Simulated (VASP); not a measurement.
# I (P3_121) in VASP: single point with r2SCAN

Aim: the single point of I with r2SCAN.

Program: VASP 6.6.1. These are calculated values, not measurements. Logs are shortened: lines on timing, memory, paths and dates and some standing lists are left out, and cuts for length are marked.

### 1 The cell of the first run

The structure is trigonal, space group P3_121 (No. 152). Conventional cell: a = 5.187 Å, b = 5.187 Å, c = 5.885 Å, α = 90.00°, β = 90.00°, γ = 120.00°. I (site symmetry 2) has 2 I at 2.82 Å within 3.7 Å.

### 2 Single point, r2SCAN

POSCAR

```
I
1.0
    5.1869335334      0.0000000000      0.0000000000
   -2.5934667668      4.4920162077      0.0000000000
    0.0000000000      0.0000000000      5.8847497256
I
3
Direct
    0.2254000000      0.0000000000      0.3333333333
    0.0000000000      0.2254000000      0.6666666667
    0.7746000000      0.7746000000      0.0000000000
```

INCAR.step1

```
ALGO = Normal
EDIFF = 1E-4
ENCUT = 520
GGA = PE
ISMEAR = 0
LASPH = True
LCHARG = False
LREAL = False
LWAVE = True
NBANDS = 18
NELM = 100
PREC = Accurate
SIGMA = 0.1
```

INCAR.step2

```
ALGO = Normal
EDIFF = 1E-7
ENCUT = 520
ISIF = 2
ISMEAR = 0
ISTART = 1
LASPH = True
LCHARG = True
LELF = True
LMIXTAU = True
LREAL = False
LVHAR = True
LWAVE = False
METAGGA = R2SCAN
NBANDS = 18
NELM = 100
PREC = Accurate
SIGMA = 0.1
```

KPOINTS

```
k-points
0
Gamma
  6 6 4
```

Potentials or basis: VASP PAW PBE potentials, release 64 (I).

The run is started by

```bash
> cat potpaw_PBE.64/I/POTCAR > POTCAR
> cp INCAR.step1 INCAR
> mpirun -np 1 vasp_std > vasp.out
> cp INCAR.step2 INCAR
> mpirun -np 1 vasp_std > vasp.out
```

OUTCAR:

```text
EDIFF = 1E-7
   ENCUT = 520
   ISIF = 2
   ISMEAR = 0
   ISTART = 1
   LASPH = True
   LREAL = False
   METAGGA = R2SCAN
   NELM = 100
   PREC = Accurate

 ion  position               nearest neighbor table
   1  0.225  0.000  0.333-   3 2.82   2 2.82
   2  0.000  0.225  0.667-   3 2.82   1 2.82
   3  0.775  0.775  0.000-   1 2.82   2 2.82

  LATTYP: Found a hexagonal cell.
 ALAT       =     5.1869335334
 C/A-ratio  =     1.1345334749

  Lattice vectors:

 A1 = (   5.1869335334,   0.0000000000,   0.0000000000)
 A2 = (  -2.5934667668,   4.4920162077,   0.0000000000)
 A3 = (   0.0000000000,   0.0000000000,   5.8847497256)

Analysis of symmetry for initial positions (statically):
=====================================================================
 Subroutine PRICEL returns:
 Original cell was already a primitive cell.

 Routine SETGRP: Setting up the symmetry group for a
 hexagonal supercell.

 Subroutine GETGRP returns: Found  6 space group operations
 (whereof  2 operations were pure point group operations)
 out of a pool of 24 trial point group operations.

The static configuration has the point symmetry C_2 .
 The point group associated with its full space group is D_3 .

Analysis of symmetry for dynamics (positions and initial velocities):
=====================================================================
 Subroutine PRICEL returns:
 Original cell was already a primitive cell.

 Routine SETGRP: Setting up the symmetry group for a
 hexagonal supercell.

 Subroutine GETGRP returns: Found  6 space group operations
 (whereof  2 operations were pure point group operations)
 out of a pool of 24 trial point group operations.

The dynamic configuration has the point symmetry C_2 .
 The point group associated with its full space group is D_3 .

 Subroutine INISYM returns: Found  6 space group operations
 (whereof  2 operations are pure point group operations),
 and found     1 'primitive' translations

----------------------------------------------------------------------------------------

                                     Primitive cell

  volume of cell :     137.1134

  direct lattice vectors                    reciprocal lattice vectors
     5.186933533  0.000000000  0.000000000     0.192792137  0.111308592  0.000000000
    -2.593466767  4.492016208  0.000000000     0.000000000  0.222617184  0.000000000
     0.000000000  0.000000000  5.884749726     0.000000000  0.000000000  0.169930761

  length of vectors
     5.186933533  5.186933533  5.884749726     0.222617184  0.222617184  0.169930761

  position of ions in fractional coordinates (direct lattice)
     0.225400000  0.000000000  0.333333333
     0.000000000  0.225400000  0.666666667
     0.774600000  0.774600000  0.000000000

  ion indices of the primitive-cell ions
   primitive index   ion index
                 1           1
                 2           2
                 3           3

----------------------------------------------------------------------------------------

 KPOINTS: k-points

Automatic generation of k-mesh.
 Grid dimensions read from file:
 generate k-points for:    6    6    4

 Generating k-lattice:

  Cartesian coordinates                     Fractional coordinates (reciprocal lattice)
     0.032132023  0.018551432  0.000000000     0.166666667  0.000000000  0.000000000
     0.000000000  0.037102864  0.000000000     0.000000000  0.166666667  0.000000000
     0.000000000  0.000000000  0.042482690     0.000000000  0.000000000  0.250000000

  Length of vectors
     0.037102864  0.037102864  0.042482690

  Shift w.r.t. Gamma in fractional coordinates (k-lattice)
     0.000000000  0.000000000  0.000000000

 Subroutine IBZKPT returns following result:
 ===========================================

 Found     24 irreducible k-points:

 Following reciprocal coordinates:
            Coordinates               Weight
  0.000000  0.000000  0.000000      1.000000
  0.166667  0.000000  0.000000      6.000000
  0.333333  0.000000  0.000000      6.000000
  0.500000 -0.000000  0.000000      3.000000
  0.166667  0.166667  0.000000      6.000000
  0.333333  0.166667  0.000000     12.000000
[... 16 lines left out ...]
  0.333333  0.166667  0.500000     12.000000
  0.333333  0.333333  0.500000      2.000000
   k-points           NKPTS =     24   k-points in BZ     NKDIM =     24   number of bands    NBANDS=     18
   number of dos      NEDOS =    301   number of ions     NIONS =      3
   total plane-waves  NPLWV =  76800
   dimension x,y,z NGX =    40 NGY =   40 NGZ =   48
   dimension x,y,z NGXF=    80 NGYF=   80 NGZF=   96
   ions per type =               3
   NGX,Y,Z   is equivalent  to a cutoff of  12.82, 12.82, 13.56 a.u.
   NGXF,Y,Z  is equivalent  to a cutoff of  25.64, 25.64, 27.12 a.u.
 SYSTEM =  unknown system
   PREC   = accura    normal or accurate (medium, high low for compatibility)
   ISTART =      1    job   : 0-new  1-cont  2-samecut
   ICHARG =      0    charge: 1-file 2-atom 10-const
   ISPIN  =      1    spin polarized calculation?
   LNONCOLLINEAR =      F non collinear calculations
   LSORBIT =      F    spin-orbit coupling
   LASPH  =      T    aspherical Exc in radial PAW
   ENCUT  =  520.0 eV  38.22 Ry    6.18 a.u.   9.64  9.64 10.94*2*pi/ulx,y,z
   NELM   =    100;   NELMIN=  2; NELMDL=  0     # of ELM steps
   EDIFF  = 0.1E-06   stopping-criterion for ELM
   LREAL  =      F    real-space projection
   EDIFFG = 0.1E-05   stopping-criterion for IOM
   NSW    =      0    number of steps for IOM
   IBRION =     -1    ionic relax: 0-MD 1-quasi-New 2-CG
   NFREE  =      0    steps in history (QN), initial steepest desc. (CG)
   ISIF   =      2    stress and relaxation
   ISYM   =      2    0-nonsym 1-usesym 2-fastsym
   POTIM  = 0.5000    time-step for ionic-motion
   TEBEG  =    0.0;   TEEND  =   0.0 temperature during run
   PSTRESS=    0.0 pullay stress
   NELECT =      21.0000    total number of electrons
   NUPDOWN=      -1.0000    fix difference up-down
   EMIN   =  10.00;   EMAX   =-10.00  energy-range for DOS
   EFERMI =   0.00;   METHOD = LEGACY
   ISMEAR =     0;   SIGMA  =   0.10  broadening in eV -4-tet -1-fermi 0-gaus
   EFERMI_NEDOS =   21; number of points for ismear=-14 and -15
   IALGO  =     38    algorithm
   IMIX   =      4    mixing-type and parameters
     AMIX     =   0.40;   BMIX     =  1.00
     AMIX_MAG =   1.60;   BMIX_MAG =  1.00
  volume/ion in A,a.u.               =      45.70       308.43
  Fermi-wavevector in a.u.,A,eV,Ry     =   0.875900  1.655211 10.438404  0.767201
  Thomas-Fermi vector in A             =   1.995635
   LORBIT       =      0    0 simple, 1 ext, 2 COOP (PROOUT), +10 PAW based schemes
   METAGGA = R2SCAN    functional components
   LHFCALC =     F    Hartree Fock is set to
   AEXX    =    0.0000 exact exchange contribution
   IVDW    =     0    specifies the selected vdW correction
   LEPSILON=     F    determine dielectric tensor
   LRPA    =     F    only Hartree local field effects (RPA)
 non-spin polarized calculation
 Gauss-broadening in eV      SIGMA  =   0.10
  energy-cutoff  :      520.00
  volume of cell :      137.11
 maximum number of plane-waves:      3712
 NGX is ok and might be reduce to    40

 number of electron      20.9999997 magnetization

 Free energy of the ion-electron system (eV)
  ---------------------------------------------------
  ext. energy  EPLUGINS =         0.00000000
  ---------------------------------------------------
  free energy    TOTEN  =       -71.21963222 eV

  energy without entropy =      -71.19440316  energy(sigma->0) =      -71.20701769

 E-fermi :   2.9524     XC(G=0):  -8.0140

 val. band max:        2.9348289053   @ k =   0.1667   0.1667   0.2500
 cond. band min:       2.9548141969   @ k =   0.5000  -0.0000   0.0000
 fundamental gap:      0.0199852915
 Fermi energy:         2.9524043667

 k-point     1 :       0.0000    0.0000    0.0000
  band No.  band energies     occupation
      1     -12.5012      2.00000
      2      -9.9763      2.00000
      3      -9.9763      2.00000
      4      -1.9935      2.00000
      5      -1.9935      2.00000
      6      -1.4415      2.00000
[... 10 lines left out ...]
     17       9.7226      0.00000
     18       9.7226      0.00000

 k-point     2 :       0.1667    0.0000    0.0000
  band No.  band energies     occupation
      1     -12.4515      2.00000
      2     -10.0238      2.00000
      3      -9.9800      2.00000
      4      -2.1593      2.00000
      5      -2.1132      2.00000
      6      -1.4397      2.00000
[... 10 lines left out ...]
     17       9.6717      0.00000
     18      10.0041      0.00000

 k-point     3 :       0.3333    0.0000    0.0000
  band No.  band energies     occupation
      1     -12.3435      2.00000
      2     -10.1309      2.00000
      3      -9.9870      2.00000
      4      -2.3835      2.00000
      5      -2.2927      2.00000
      6      -1.3723      2.00000
[... 10 lines left out ...]
     17      10.0774      0.00000
     18      11.0814      0.00000

 k-point     4 :       0.5000   -0.0000    0.0000
  band No.  band energies     occupation
      1     -12.2843      2.00000
      2     -10.1914      2.00000
      3      -9.9903      2.00000
      4      -2.4451      2.00000
      5      -2.3768      2.00000
      6      -1.2331      2.00000
[... 375 lines left out ...]
      4      -2.8246      2.00000
      5      -1.8496      2.00000
      6      -1.8057      2.00000
[... 10 lines left out ...]
     17      10.0777      0.00000
     18      11.0169      0.00000

 k-point    23 :       0.3333    0.1667    0.5000
  band No.  band energies     occupation
      1     -11.6403      2.00000
      2     -11.5859      2.00000
      3      -9.1905      2.00000
      4      -2.9722      2.00000
      5      -2.0915      2.00000
      6      -2.0074      2.00000
[... 10 lines left out ...]
     17      10.8144      0.00000
     18      11.1250      0.00000

 k-point    24 :       0.3333    0.3333    0.5000
  band No.  band energies     occupation
      1     -11.5933      2.00000
      2     -11.5933      2.00000
      3      -9.2362      2.00000
      4      -2.9891      2.00000
      5      -2.1832      2.00000
      6      -2.1832      2.00000
[... 10 lines left out ...]
     17      10.7152      0.00000
     18      10.7152      0.00000

------------------------ aborting loop because EDIFF is reached ----------------------------------------

  FORCE on cell =-STRESS in cart. coord.  units (eV):
  Direction    XX          YY          ZZ          XY          YZ          ZX
  --------------------------------------------------------------------------------------
  -------------------------------------------------------------------------------------
  Total        2.7705429      2.7705429      9.7272161     -0.0000000      0.0000000     -0.0000000
  in kB       32.3739337     32.3739337    113.6630100     -0.0000000      0.0000000     -0.0000000
  external PRESSURE =      59.4702925 kB  Pullay stress =       0.0000000 kB

 VOLUME and BASIS-vectors are now :
 -----------------------------------------------------------------------------
  energy-cutoff  :      520.00
  volume of cell :      137.11
      direct lattice vectors                 reciprocal lattice vectors
     5.186933533  0.000000000  0.000000000     0.192792137  0.111308592  0.000000000
    -2.593466767  4.492016208  0.000000000     0.000000000  0.222617184  0.000000000
     0.000000000  0.000000000  5.884749726     0.000000000  0.000000000  0.169930761

 POSITION                                       TOTAL-FORCE (eV/Angst)
 -----------------------------------------------------------------------------------
      1.16913      0.00000      1.96158         1.931080     -0.000000     -0.000000
     -0.58457      1.01250      3.92317        -0.965540      1.672364      0.000000
      2.00890      3.47952      0.00000        -0.965540     -1.672364      0.000000
 -----------------------------------------------------------------------------------
    total drift:                               -0.000000     -0.000000      0.000000

  FREE ENERGIE OF THE ION-ELECTRON SYSTEM (eV)
  ---------------------------------------------------
  free  energy   TOTEN  =       -71.2196322158 eV

  energy  without entropy=      -71.1944031575  energy(sigma->0) =      -71.20701769
```

Run time: 2.4 min. Hardware: 1 thread of AMD EPYC 9R45 (Zen 5), shared host; peak memory 0.27 GiB.

What came out:

```
Free energy            : -71.2196 eV
Pressure               : 5.9 GPa
Largest force          : 1.931 eV/Å
Band gap on the k mesh : zero (an odd number of electrons rules out a gap without spin polarisation)
```

Forces on the atoms (eV/Å):
```
I    1.931  0.000  0.000
I   -0.966  1.672  0.000
I   -0.966 -1.672  0.000
```

Stress tensor (GPa, compression positive):
```
 3.24  0.00  0.00
 0.00  3.24  0.00
 0.00  0.00 11.37
```

Caveat: the stress differs along the axes, from 3 to 11 GPa; the PAW data sets were made with another functional, which shifts forces and pressure a little; spin-orbit coupling is left out, which moves the levels of the heavy elements; an odd number of electrons without spin polarisation forces a metal; a magnetic or distorted state may lie lower.
